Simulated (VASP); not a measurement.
Runs of VASP 6.6.1 on V. The structure is that of space group Im-3m (No. 229), or close to it. The cells are those of the table. 

| task | level | potentials or basis | cell | cutoff (eV) | gap on the mesh (eV) | pressure (GPa) | moment (μB) |
| --- | --- | --- | --- | --- | --- | --- | --- |
| electric field gradients | r2SCAN | VASP PAW PBE potentials, release 64 (V_sv) | a = 2.596 Å, angles 109.5°, 1 atom | 520 | none | -1.9 | 0.00 |
| single point | PBE | VASP PAW PBE potentials, release 64 (V_sv) | a = 2.596 Å, angles 109.5°, 1 atom | 520 | none | (a) | 0.00 |
| electric field gradients | LDA | VASP PAW LDA potentials, release 64 (V_sv) | a = 2.596 Å, angles 109.5°, 1 atom | 520 | none | -12.7 | 0.00 |
| electric field gradients | PBEsol | VASP PAW PBE potentials, release 64 (V_sv) | a = 2.596 Å, angles 109.5°, 1 atom | 520 | none | -6.8 | 0.00 |
| relaxation of cell and atoms | PBE | VASP PAW PBE potentials, release 64 (V_sv) | relaxed from a = 2.532 Å, angles 109.5°, 1 atom | 600 | none | 0.0 | 0.00 |

Alike in all rows: k mesh 16 × 16 × 16; smearing fermi-dirac 0.05 eV.

Q: Fill in the values left out.

A: (a) 0.3.

Caveats: the moments typed at the start vanished in this run; the PAW data sets were made with another functional, which shifts forces and pressure a little (at least some runs); the cell stands under tension (at least some runs).

A gap of «none» marks levels without a gap at the run's occupations.

Timing: 5 timed runs behind this took 88 s to 8.7 min of wall time each (median 1.9 min), on one MPI rank of Intel Xeon 8259CL. Among them: PBE single point, 1.9 min; PBE cell relaxation, 2.7 min. Launch command: `mpirun -np 1 vasp_std > vasp.out`. Each time covers all that its run computed. The hosts were shared with other jobs, which can slow a run.
